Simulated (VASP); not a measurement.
# MoSe2 (P6_3/mmc) in VASP: further runs

MoSe2 is run at these levels: PBE+D3(BJ); tasks: single point.

All numbers are computed with VASP 6.6.1; they aren't measurements. Logs are shortened: lines on timing, memory, paths and dates and some standing lists are left out, and cuts for length are marked.

### Step 1. The cell of the first run

Symmetry: P6_3/mmc, No. 194, hexagonal system. Conventional cell: a = 3.235 Å, b = 3.235 Å, c = 12.281 Å, α = 90.00°, β = 90.00°, γ = 120.00°. Within 3.3 Å of Mo (site symmetry -6m2) lie 6 Se at 2.51 Å and 6 Mo at 3.23 Å. Se (site symmetry 3m) has 3 Mo at 2.51 Å and 10 Se at 3.23 to 3.36 Å within 3.4 Å.

### Step 2. Single point, PBE+D3(BJ) (18.55 Å³/atom)

File INCAR:

```
PREC = Accurate
ENCUT = 500
EDIFF = 1E-6
ISMEAR = 0
SIGMA = 0.02
LREAL = F
LASPH = T
NELM = 120
ALGO = Normal
ISIF = 2
LWAVE = F
LCHARG = F
GGA = PE
IVDW = 12
NBANDS = 35
GGA_COMPAT = F
```

File KPOINTS:

```
regular mesh
0
Gamma
  15 15 4
```

File POSCAR:

```
MoSe2
1.0
    3.2347054284      0.0000000000      0.0000000000
   -1.6173527142      2.8013370747      0.0000000000
    0.0000000000      0.0000000000     12.2807244135
Mo Se
2 4
Direct
    0.3333333333      0.6666666667      0.2500000000
    0.6666666667      0.3333333333      0.7500000000
    0.3333333333      0.6666666667      0.6133406983
    0.6666666667      0.3333333333      0.1133406983
    0.3333333333      0.6666666667      0.8866593017
    0.6666666667      0.3333333333      0.3866593017
```

Potentials or basis: VASP PAW PBE potentials, release 64 (Mo_sv, Se).

Command:

```bash
> cat potpaw_PBE.64/Mo_sv/POTCAR potpaw_PBE.64/Se/POTCAR > POTCAR
> mpirun -np 1 vasp_std > vasp.out
```

OUTCAR:

```text
PREC = Accurate
   ENCUT = 500
   EDIFF = 1E-6
   ISMEAR = 0
   LREAL = F
   LASPH = T
   NELM = 120
   ISIF = 2
   GGA = PE
   IVDW = 12
 IVDW          = 12

 ion  position               nearest neighbor table
   1  0.333  0.667  0.250-   4 2.51   6 2.51   4 2.51   6 2.51   4 2.51   6 2.51
   2  0.667  0.333  0.750-   3 2.51   5 2.51   3 2.51   5 2.51   3 2.51   5 2.51
   3  0.333  0.667  0.613-   2 2.51   2 2.51   2 2.51
   4  0.667  0.333  0.113-   1 2.51   1 2.51   1 2.51
   5  0.333  0.667  0.887-   2 2.51   2 2.51   2 2.51
   6  0.667  0.333  0.387-   1 2.51   1 2.51   1 2.51

  LATTYP: Found a hexagonal cell.
 ALAT       =     3.2347054284
 C/A-ratio  =     3.7965510880

  Lattice vectors:

 A1 = (   3.2347054284,   0.0000000000,   0.0000000000)
 A2 = (  -1.6173527142,   2.8013370747,   0.0000000000)
 A3 = (   0.0000000000,   0.0000000000,  12.2807244135)

Analysis of symmetry for initial positions (statically):
=====================================================================
 Subroutine PRICEL returns:
 Original cell was already a primitive cell.

 Routine SETGRP: Setting up the symmetry group for a
 hexagonal supercell.

 Subroutine GETGRP returns: Found 24 space group operations
 (whereof 12 operations were pure point group operations)
 out of a pool of 24 trial point group operations.

The static configuration has the point symmetry D_3d.
 The point group associated with its full space group is D_6h.

Analysis of symmetry for dynamics (positions and initial velocities):
=====================================================================
 Subroutine PRICEL returns:
 Original cell was already a primitive cell.

 Routine SETGRP: Setting up the symmetry group for a
 hexagonal supercell.

 Subroutine GETGRP returns: Found 24 space group operations
 (whereof 12 operations were pure point group operations)
 out of a pool of 24 trial point group operations.

The dynamic configuration has the point symmetry D_3d.
 The point group associated with its full space group is D_6h.

 Subroutine INISYM returns: Found 24 space group operations
 (whereof 12 operations are pure point group operations),
 and found     1 'primitive' translations

----------------------------------------------------------------------------------------

                                     Primitive cell

  volume of cell :     111.2818

  direct lattice vectors                    reciprocal lattice vectors
     3.234705428  0.000000000  0.000000000     0.309147161  0.178486197  0.000000000
    -1.617352714  2.801337075  0.000000000     0.000000000  0.356972393  0.000000000
     0.000000000  0.000000000 12.280724413     0.000000000  0.000000000  0.081428421

  length of vectors
     3.234705428  3.234705428 12.280724413     0.356972393  0.356972393  0.081428421

  position of ions in fractional coordinates (direct lattice)
     0.333333333  0.666666667  0.250000000
     0.666666667  0.333333333  0.750000000
     0.333333333  0.666666667  0.613340698
     0.666666667  0.333333333  0.113340698
     0.333333333  0.666666667  0.886659302
     0.666666667  0.333333333  0.386659302

  ion indices of the primitive-cell ions
   primitive index   ion index
                 1           1
                 2           2
                 3           3
                 4           4
                 5           5
                 6           6

----------------------------------------------------------------------------------------

 KPOINTS: regular mesh

Automatic generation of k-mesh.
 Grid dimensions read from file:
 generate k-points for:   15   15    4

 Generating k-lattice:

  Cartesian coordinates                     Fractional coordinates (reciprocal lattice)
     0.020609811  0.011899080  0.000000000     0.066666667  0.000000000  0.000000000
     0.000000000  0.023798160  0.000000000     0.000000000  0.066666667  0.000000000
     0.000000000  0.000000000  0.020357105     0.000000000  0.000000000  0.250000000

  Length of vectors
     0.023798160  0.023798160  0.020357105

  Shift w.r.t. Gamma in fractional coordinates (k-lattice)
     0.000000000  0.000000000  0.000000000

 Subroutine IBZKPT returns following result:
 ===========================================

 Found     81 irreducible k-points:

 Following reciprocal coordinates:
            Coordinates               Weight
  0.000000  0.000000  0.000000      1.000000
  0.066667  0.000000  0.000000      6.000000
  0.133333 -0.000000  0.000000      6.000000
  0.200000  0.000000  0.000000      6.000000
  0.266667 -0.000000  0.000000      6.000000
  0.333333 -0.000000  0.000000      6.000000
[... 16 lines left out ...]
  0.333333  0.200000  0.000000     12.000000
  0.400000  0.200000  0.000000      6.000000
 [... further k-points ...]
   k-points           NKPTS =     81   k-points in BZ     NKDIM =     81   number of bands    NBANDS=     35
   number of dos      NEDOS =    301   number of ions     NIONS =      6
   total plane-waves  NPLWV =  51840
   dimension x,y,z NGX =    24 NGY =   24 NGZ =   90
   dimension x,y,z NGXF=    48 NGYF=   48 NGZF=  180
   ions per type =               2   4
   NGX,Y,Z   is equivalent  to a cutoff of  12.33, 12.33, 12.18 a.u.
   NGXF,Y,Z  is equivalent  to a cutoff of  24.67, 24.67, 24.37 a.u.
 SYSTEM =  unknown system
   PREC   = accura    normal or accurate (medium, high low for compatibility)
   ISTART =      0    job   : 0-new  1-cont  2-samecut
   ICHARG =      2    charge: 1-file 2-atom 10-const
   ISPIN  =      1    spin polarized calculation?
   LNONCOLLINEAR =      F non collinear calculations
   LSORBIT =      F    spin-orbit coupling
   LASPH  =      T    aspherical Exc in radial PAW
   ENCUT  =  500.0 eV  36.75 Ry    6.06 a.u.   5.90  5.90 22.39*2*pi/ulx,y,z
   NELM   =    120;   NELMIN=  2; NELMDL= -5     # of ELM steps
   EDIFF  = 0.1E-05   stopping-criterion for ELM
   LREAL  =      F    real-space projection
   EDIFFG = 0.1E-04   stopping-criterion for IOM
   NSW    =      0    number of steps for IOM
   IBRION =     -1    ionic relax: 0-MD 1-quasi-New 2-CG
   NFREE  =      0    steps in history (QN), initial steepest desc. (CG)
   ISIF   =      2    stress and relaxation
   ISYM   =      2    0-nonsym 1-usesym 2-fastsym
   POTIM  = 0.5000    time-step for ionic-motion
   TEBEG  =    0.0;   TEEND  =   0.0 temperature during run
   PSTRESS=    0.0 pullay stress
   NELECT =      52.0000    total number of electrons
   NUPDOWN=      -1.0000    fix difference up-down
   EMIN   =  10.00;   EMAX   =-10.00  energy-range for DOS
   EFERMI =   0.00;   METHOD = LEGACY
   ISMEAR =     0;   SIGMA  =   0.02  broadening in eV -4-tet -1-fermi 0-gaus
   EFERMI_NEDOS =   21; number of points for ismear=-14 and -15
   IALGO  =     38    algorithm
   IMIX   =      4    mixing-type and parameters
     AMIX     =   0.40;   BMIX     =  1.00
     AMIX_MAG =   1.60;   BMIX_MAG =  1.00
  volume/ion in A,a.u.               =      18.55       125.16
  Fermi-wavevector in a.u.,A,eV,Ry     =   1.270383  2.400675 21.958065  1.613872
  Thomas-Fermi vector in A             =   2.403373
   LORBIT       =      0    0 simple, 1 ext, 2 COOP (PROOUT), +10 PAW based schemes
   GGA     = PE    functional components
   LHFCALC =     F    Hartree Fock is set to
   AEXX    =    0.0000 exact exchange contribution
   IVDW    =    12    specifies the selected vdW correction
   LEPSILON=     F    determine dielectric tensor
   LRPA    =     F    only Hartree local field effects (RPA)
 non-spin polarized calculation
 Gauss-broadening in eV      SIGMA  =   0.02
  energy-cutoff  :      500.00
  volume of cell :      111.28
 maximum number of plane-waves:      2850
 NGX is ok and might be reduce to    24

 number of electron      51.9999996 magnetization

 Free energy of the ion-electron system (eV)
  ---------------------------------------------------
  ext. energy  EPLUGINS =         0.00000000
  ---------------------------------------------------
  free energy    TOTEN  =       -39.53543490 eV

  energy without entropy =      -39.53543490  energy(sigma->0) =      -39.53543490

 E-fermi :   7.7247     XC(G=0): -11.2046

 val. band max:        7.6036812240   @ k =   0.0000   0.0000   0.0000
 cond. band min:       8.1470322242   @ k =   0.2000   0.2000   0.0000
 fundamental gap:      0.5433510003
 Fermi energy:         7.7246811693

 k-point     1 :       0.0000    0.0000    0.0000
  band No.  band energies     occupation
      1     -53.6746      2.00000
      2     -53.6745      2.00000
      3     -27.8748      2.00000
      4     -27.8747      2.00000
      5     -27.6351      2.00000
      6     -27.6351      2.00000
[... 27 lines left out ...]
     34      10.5059      0.00000
     35      13.1570      0.00000

 k-point     2 :       0.0667    0.0000    0.0000
  band No.  band energies     occupation
      1     -53.6732      2.00000
      2     -53.6732      2.00000
      3     -27.8719      2.00000
      4     -27.8717      2.00000
      5     -27.6491      2.00000
      6     -27.6491      2.00000
[... 27 lines left out ...]
     34      10.4224      0.00000
     35      13.5491      0.00000

 k-point     3 :       0.1333   -0.0000    0.0000
  band No.  band energies     occupation
      1     -53.6695      2.00000
      2     -53.6695      2.00000
      3     -27.8636      2.00000
      4     -27.8634      2.00000
      5     -27.6884      2.00000
      6     -27.6884      2.00000
[... 27 lines left out ...]
     34      10.5810      0.00000
     35      14.3089      0.00000
[... 723 lines left out ...]
 k-point    23 :       0.3333    0.2000    0.0000
  band No.  band energies     occupation
      1     -53.6426      2.00000
      2     -53.6426      2.00000
      3     -27.9077      2.00000
      4     -27.9077      2.00000
      5     -27.8038      2.00000
      6     -27.8037      2.00000
[... 27 lines left out ...]
     34      12.1059      0.00000
     35      13.2216      0.00000

 k-point    24 :       0.4000    0.2000    0.0000
  band No.  band energies     occupation
      1     -53.6416      2.00000
      2     -53.6416      2.00000
      3     -27.9140      2.00000
      4     -27.9139      2.00000
      5     -27.8014      2.00000
      6     -27.8013      2.00000
[... 27 lines left out ...]
     34      12.0678      0.00000
     35      13.2534      0.00000

 [... further k-points ...]

------------------------ aborting loop because EDIFF is reached ----------------------------------------

 Edisp (eV)   -3.06404

 E8    (eV) :    -1.3212

  FORCE on cell =-STRESS in cart. coord.  units (eV):
  Direction    XX          YY          ZZ          XY          YZ          ZX
  --------------------------------------------------------------------------------------
  -------------------------------------------------------------------------------------
  Total       2.94672     2.94672     3.00786     0.00000     0.00000    -0.00000
  in kB      42.42541    42.42541    43.30557     0.00000     0.00000    -0.00000
  external pressure =       42.72 kB  Pullay stress =        0.00 kB

 VOLUME and BASIS-vectors are now :
 -----------------------------------------------------------------------------
  energy-cutoff  :      500.00
  volume of cell :      111.28
      direct lattice vectors                 reciprocal lattice vectors
     3.234705428  0.000000000  0.000000000     0.309147161  0.178486197  0.000000000
    -1.617352714  2.801337075  0.000000000     0.000000000  0.356972393  0.000000000
     0.000000000  0.000000000 12.280724413     0.000000000  0.000000000  0.081428421

 POSITION                                       TOTAL-FORCE (eV/Angst)
 -----------------------------------------------------------------------------------
     -0.00000      1.86756      3.07018        -0.000000      0.000000      0.000000
      1.61735      0.93378      9.21054         0.000000     -0.000000      0.000000
     -0.00000      1.86756      7.53227         0.000000     -0.000000     -0.038324
      1.61735      0.93378      1.39191         0.000000     -0.000000     -0.038324
     -0.00000      1.86756     10.88882         0.000000     -0.000000      0.038324
      1.61735      0.93378      4.74846         0.000000      0.000000      0.038324
 -----------------------------------------------------------------------------------
    total drift:                               -0.000000      0.000000     -0.000000

  FREE ENERGIE OF THE ION-ELECTRON SYSTEM (eV)
  ---------------------------------------------------
  free  energy   TOTEN  =       -42.5994729698 eV

  energy  without entropy=      -42.5994729698  energy(sigma->0) =      -42.59947297
```

Run time: 5.4 min. Hardware: 1 thread of Oxide Virtual Turin-like, shared host; peak memory 0.34 GiB.

What came out:

- Free energy: -42.5995 eV
- Pressure: 4.3 GPa
- Largest force: 0.038 eV/Å
- Band gap on the k mesh: 0.54 eV (least direct gap 1.51 eV)
- Dispersion energy per atom: -0.511 eV

Forces in eV/Å, atoms in the order of the input:
```
Mo   0.000  0.000  0.000
Mo   0.000  0.000  0.000
Se   0.000  0.000 -0.038
Se   0.000  0.000 -0.038
Se   0.000  0.000  0.038
Se   0.000  0.000  0.038
```

Stress tensor (GPa, compression positive):
```
4.24 0.00 0.00
0.00 4.24 0.00
0.00 0.00 4.33
```

Levels at points of the mesh, in eV from the valence-band top:
```
           k point  band 22  band 23  band 24  band 25  band 26  band 27  band 28  band 29  band 30  band 31
(0.00, 0.00, 0.00)    -1.54    -1.54    -1.47    -0.45     0.00     2.41     2.41     2.50     2.50     2.55
(0.00, 0.00, 0.50)    -1.59    -1.59    -1.59    -0.12    -0.12     2.42     2.42     2.42     2.42     2.76
```

Caveat: the cell stands under pressure. A k mesh can miss the band edges.

### Step 3. Single point, PBE+D3(BJ) (19.14 Å³/atom)

This run uses another cell than the first one, of 19.14 Å³/atom.

File INCAR:

```
SYSTEM = MoSe2
ALGO = Normal
EDIFF = 1E-6
ENCUT = 500
GGA = PE
GGA_COMPAT = .FALSE.
ISIF = 2
ISMEAR = 0
IVDW = 12
LASPH = .TRUE.
LCHARG = .TRUE.
LELF = .TRUE.
LREAL = .FALSE.
LVHAR = .TRUE.
LWAVE = .FALSE.
NBANDS = 35
NELM = 120
PREC = Accurate
SIGMA = 0.02
```

File KPOINTS:

```
k-points
0
G
  15 15 4
  0 0 0
```

File POSCAR:

```
MoSe2
1.0
    3.2580536191      0.0000000000      0.0000000000
   -1.6290268095      2.8215572010      0.0000000000
    0.0000000000      0.0000000000     12.4916810331
Mo Se
2 4
Direct
    0.3333333333      0.6666666667      0.2500000000
    0.6666666667      0.3333333333      0.7500000000
    0.3333333333      0.6666666667      0.6158374081
    0.6666666667      0.3333333333      0.1158374081
    0.3333333333      0.6666666667      0.8841625919
    0.6666666667      0.3333333333      0.3841625919
```

Potentials or basis: VASP PAW PBE potentials, release 64 (Mo_sv, Se).

Command:

```bash
> cat potpaw_PBE.64/Mo_sv/POTCAR potpaw_PBE.64/Se/POTCAR > POTCAR
> mpirun -np 1 vasp_std > vasp.out
```

It took 5.3 min on 1 thread of Oxide Virtual Turin-like, shared host; peak memory 0.37 GiB.

Results (log left out):

| Property | Result |
| --- | --- |
| Free energy | -42.6639 eV |
| Pressure | 2.0 GPa |
| Largest force | 0.037 eV/Å |
| Band gap on the k mesh | 0.65 eV (least direct gap 1.49 eV) |
| Dispersion energy per atom | -0.494 eV |

Forces on the atoms (eV/Å):
```
Mo   0.000  0.000  0.000
Mo   0.000  0.000  0.000
Se   0.000  0.000 -0.037
Se   0.000  0.000 -0.037
Se   0.000  0.000  0.037
Se   0.000  0.000  0.037
```

Stress tensor (GPa, compression positive):
```
1.94 0.00 0.00
0.00 1.94 0.00
0.00 0.00 2.04
```

Levels at points of the mesh, in eV from the valence-band top:
| k point | band 23 | band 24 | band 25 | band 26 | band 27 | band 28 | band 29 | band 30 |
| --- | --- | --- | --- | --- | --- | --- | --- | --- |
| (0.00, 0.00, 0.00) | -1.52 | -1.33 | -0.56 | 0.00 | 2.43 | 2.43 | 2.54 | 2.54 |
| (0.00, 0.00, 0.50) | -1.56 | -1.56 | -0.14 | -0.14 | 2.45 | 2.45 | 2.45 | 2.45 |

### Step 4. Single point, PBE+D3(BJ)

This run uses another cell than the first one, of 19.73 Å³/atom.

File INCAR:

```
SYSTEM = MoSe2
  PREC = Accurate
  ENCUT = 500
  EDIFF = 1E-6
  ISMEAR = 0
  SIGMA = 0.02
  LREAL = .FALSE.
  LASPH = .TRUE.
  NELM = 120
  ALGO = Normal
  ISIF = 2
  LWAVE = .FALSE.
  LCHARG = .FALSE.
  GGA = PE
  IVDW = 12
  NBANDS = 35
  GGA_COMPAT = .FALSE.
```

File KPOINTS:

```
Automatic mesh
0
G
  15 15 4
  0 0 0
```

File POSCAR:

```
MoSe2
1.0
    3.2769328353      0.0000000000      0.0000000000
   -1.6384664176      2.8379070818      0.0000000000
    0.0000000000      0.0000000000     12.7300622283
Mo Se
2 4
Direct
    0.3333333333      0.6666666667      0.2500000000
    0.6666666667      0.3333333333      0.7500000000
    0.3333333333      0.6666666667      0.6184926489
    0.6666666667      0.3333333333      0.1184926489
    0.3333333333      0.6666666667      0.8815073511
    0.6666666667      0.3333333333      0.3815073511
```

Command:

```bash
> cat potpaw_PBE.64/Mo_sv/POTCAR potpaw_PBE.64/Se/POTCAR > POTCAR
> mpirun -np 1 vasp_std > vasp.out
```

Wall time 3 min (1 thread of Oxide Virtual Turin-like, shared host); peak memory 0.36 GiB.

Results (log left out):

```
Free energy                : -42.6841 eV
Pressure                   : 0.3 GPa
Largest force              : 0.036 eV/Å
Band gap on the k mesh     : 0.76 eV (least direct gap 1.46 eV)
Dispersion energy per atom : -0.479 eV
```

Forces in eV/Å, atoms in the order of the input:
```
Mo   0.000  0.000  0.000
Mo   0.000  0.000  0.000
Se   0.000  0.000 -0.036
Se   0.000  0.000 -0.036
Se   0.000  0.000  0.036
Se   0.000  0.000  0.036
```

Stress tensor (GPa, compression positive):
```
0.24 0.00 0.00
0.00 0.24 0.00
0.00 0.00 0.33
```

Levels at points of the mesh, in eV from the valence-band top:
| k point | band 24 | band 25 | band 26 | band 27 | band 28 | band 29 |
| --- | --- | --- | --- | --- | --- | --- |
| (0.00, 0.00, 0.00) | -1.20 | -0.68 | 0.00 | 2.46 | 2.46 | 2.55 |
| (0.00, 0.00, 0.50) | -1.52 | -0.16 | -0.16 | 2.48 | 2.48 | 2.48 |

A k mesh can miss the band edges. As with any semilocal functional, this PBE gap is likely too small.

### Step 5. Overview

```csv
cell,gap on the mesh (eV),pressure (GPa),largest force (eV/Å)
"a = 3.235, b = 3.235, c = 12.281 Å, angles 90.0, 90.0, 120.0°, 6 atoms, atomic positions A",0.54,4.3,0.04
"a = 3.258, b = 3.258, c = 12.492 Å, angles 90.0, 90.0, 120.0°, 6 atoms, atomic positions B",0.65,2.0,0.04
"a = 3.277, b = 3.277, c = 12.730 Å, angles 90.0, 90.0, 120.0°, 6 atoms, atomic positions C",0.76,0.3,0.04
```

Alike in all rows: task single point; level PBE+D3(BJ); potentials or basis VASP PAW PBE potentials, release 64 (Mo_sv, Se); no spin polarisation; k mesh 15 × 15 × 4; cutoff (eV) 500; smearing gaussian 0.02 eV.

Caveats: the cell stands under pressure (at least some runs).

Total energies depend on the potentials used, so only differences within one code and one set of settings carry meaning.
